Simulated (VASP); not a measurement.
Write the native input for VASP 6.6.1 that does the following.

| Property | Result |
| --- | --- |
| Task | relaxation of cell and atoms |
| Functional | PBE |
| Potentials or basis | VASP PAW PBE potentials, release 64 (Zn, Au) |
| Cutoff | 600 eV |
| k mesh | 6 × 6 × 6 |
| Occupations | gaussian, width 0.1 eV |
| Spin | no spin polarisation |
| Dipole correction | no |
| Further INCAR settings | ALGO = Fast; EDIFF = 1e-06; IBRION = 2; EDIFFG = -0.04; NSW = 90; ISIF = 3 |

The structure of ZnAu lies in POSCAR:

```
ZnAu
1.0
    3.1500525100      0.0000000000      0.0000000000
    0.0000000000      3.1500525100      0.0000000000
    0.0000000000      0.0000000000      3.1500525100
Zn Au
1 1
Direct
    0.5000000000      0.5000000000      0.5000000000
    0.0000000000      0.0000000000      0.0000000000
```

These files were run (other wordings do the same):

INCAR

```
PREC     = Accurate       # precision mode
ENCUT    = 600            # plane-wave cutoff, eV
EDIFF    = 1E-6           # SCF threshold, eV
ISMEAR   = 0              # smearing method
SIGMA    = 0.1            # smearing width, eV
LREAL    = F              # projectors in reciprocal space
LASPH    = T              # aspherical terms in the spheres
NELM     = 100            # most SCF steps
ALGO     = Fast           # electronic algorithm
ISIF     = 3              # what is computed and relaxed
LWAVE    = F              # write WAVECAR
LCHARG   = F              # write CHGCAR
GGA      = PE             # functional
IBRION   = 2              # ionic algorithm
NSW      = 90             # ionic steps
EDIFFG   = -0.04          # ionic threshold
```

KPOINTS

```
regular mesh
0
Gamma
  6 6 6
```

Potentials or basis: VASP PAW PBE potentials, release 64 (Zn, Au).

Command:

```sh
$ cat potpaw_PBE.64/Zn/POTCAR potpaw_PBE.64/Au/POTCAR > POTCAR
$ mpirun -np 1 vasp_std > vasp.out
```

It gave:

```
Relaxed volume                        : 16.24 Å³/atom
Relaxed cell                          : a = 3.190 Å, b = 3.190 Å, c = 3.190 Å, α = 90.00°, β = 90.00°, γ = 90.00°
Space group after relaxing (to 0.1 Å) : Pm-3m (No. 221)
Energy gained by relaxing             : 8.7 meV/atom
Ionic steps                           : 3
Pressure after relaxing               : 0.0 GPa
Band gap on the k mesh                : zero (an odd number of electrons rules out a gap without spin polarisation)
```

Caveat: spin-orbit coupling is left out, which moves the levels of the heavy elements.

It took 50 s on 1 thread of Oxide Virtual Turin-like Processor, with other jobs on the host, peak memory 0.14 GiB.
